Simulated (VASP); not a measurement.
Here is a VASP 6.6.1 calculation.

File INCAR:

```
SYSTEM = ZnO
PREC = Accurate
ENCUT = 520
EDIFF = 1E-6
ISMEAR = 0
SIGMA = 0.05
LREAL = .False.
LASPH = .True.
NELM = 120
ALGO = Normal
ISIF = 2
LWAVE = .False.
LCHARG = .False.
LDIPOL = .True.
IDIPOL = 3
DIPOL = 0.5 0.5 0.357
GGA = PE
IVDW = 12
NBANDS = 26
GGA_COMPAT = .False.
NELMDL = -8
```

Contents of KPOINTS:

```
Automatic mesh
0
Gamma
  9 9 1
  0 0 0
```

POSCAR

```
ZnO
1.0
    3.2718507611      0.0000000000      0.0000000000
   -1.6359253806      2.8335058765      0.0000000000
    0.0000000000      0.0000000000     17.5000000000
Zn O
2 2
Direct
    0.3333333333      0.6666666667      0.2571428571
    0.3333333333      0.6666666667      0.4571428571
    0.6666666667      0.3333333333      0.2571428571
    0.6666666667      0.3333333333      0.4571428571
```

Potentials or basis: VASP PAW PBE potentials, release 64 (Zn, O).

Launch:

```bash
$ cat potpaw_PBE.64/Zn/POTCAR potpaw_PBE.64/O/POTCAR > POTCAR
$ mpirun -np 1 vasp_std > vasp.out
```

Q: Predict the largest force.

A: 0.078 eV/Å.

Q: What does it give for the band gap on the k mesh?

A: 1.21 eV, direct.

Q: What does it give for the dispersion energy per atom?

A: -0.118 eV.

Forces on the atoms (eV/Å):
```
Zn   0.000  0.000  0.066
Zn   0.000  0.000 -0.066
O    0.000  0.000 -0.078
O    0.000  0.000  0.078
```

Timing: the PBE+D3(BJ) single point behind this (4 atoms in its input) took 67 s of wall time on one MPI rank of Intel Xeon Platinum 8259CL (Skylake/Cascade Lake). The host was shared with other jobs, which can slow a run.
